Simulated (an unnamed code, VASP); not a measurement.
**C in VASP and in the unnamed code**

```xyz
4
Lattice="2.5032 0.0000 0.0000 -1.2516 2.1678 0.0000 0.0000 0.0000 4.1689" Properties=species:S:1:pos:R:3 pbc="T T T"
C     0.0000    1.4452    0.0010
C     1.2516    0.7226    2.0854
C     0.0000    1.4452    1.5624
C     1.2516    0.7226    3.6468
```

Alike in both runs: task single point; functional LDA; k mesh 12 × 12 × 6; no spin polarisation.

|  | VASP | unnamed code |
| --- | --- | --- |
| version | VASP 6.6.1 | unnamed code |
| potentials or method | VASP PAW LDA potentials, release 64 (C_h) | plane waves, PAW |
| plane-wave cutoff (eV) | 1300 | 420 |
| occupations | gaussian, width 0.01 eV | fixed |
| valence electrons in the cell | 16 | 16 |

The unnamed code gave:

* gap on the k mesh at the Fermi level (eV): 3.12
* pressure (GPa): -10.7

Task: Estimate VASP's values.

Result: gap on the k mesh at the Fermi level (eV): 3.11; pressure (GPa): -9.8.

LDA's correlation is that of Perdew and Zunger in VASP and of Perdew and Wang (1992) in the unnamed code.

How long it took:

- unnamed code: 1.5 s of wall time on 2 threads (processor not recorded), started by `dft run input.yaml --threads 2 --pin off --max-ram 2211MiB --backend cpu --events-out ev --progress --plain --runs-dir out`.

Each time is that of a single run on a shared host, so it is rough. A time includes anything else that the run computed. The unnamed code was a development build.
